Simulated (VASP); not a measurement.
A run of VASP 6.6.1:

INCAR

```
ALGO = Normal ; EDIFF = 1E-6
ENCUT = 690 ; GGA_COMPAT = F
ISIF = 2 ; ISMEAR = -1
ISPIN = 2 ; LASPH = T
LCHARG = T ; LELF = T
LMAXMIX = 4 ; LORBIT = 11
LREAL = F ; LVHAR = T
LWAVE = F ; MAGMOM = 2
NBANDS = 19 ; NELM = 200
PREC = Accurate ; SIGMA = 0.15
```

The input KPOINTS:

```
k-points
0
Gamma
  14 14 14
```

POSCAR

```
Ni
1.0
   -1.4196767502      1.4196767502      1.4196767502
    1.4196767502     -1.4196767502      1.4196767502
    1.4196767502      1.4196767502     -1.4196767502
Ni
1
Direct
    0.0000000000      0.0000000000      0.0000000000
```

Potentials or basis: VASP PAW LDA potentials, release 64 (Ni_sv_GW).

The run is started by

```console
$ cat potpaw_LDA.64/Ni_sv_GW/POTCAR > POTCAR
$ mpirun -np 1 vasp_std > vasp.out
```

Hardware: 1 thread of Intel(R) Xeon(R) Platinum 8375C CPU @ 2.90GHz (Ice Lake), on a shared host.

**Question.** How long does it take, and how much memory?

**Answer.** Wall time 84 s on 1 thread of Intel(R) Xeon(R) Platinum 8375C CPU @ 2.90GHz (Ice Lake) (shared host), peak memory 0.19 GiB. Counts: scf iterations 13, k points 104.
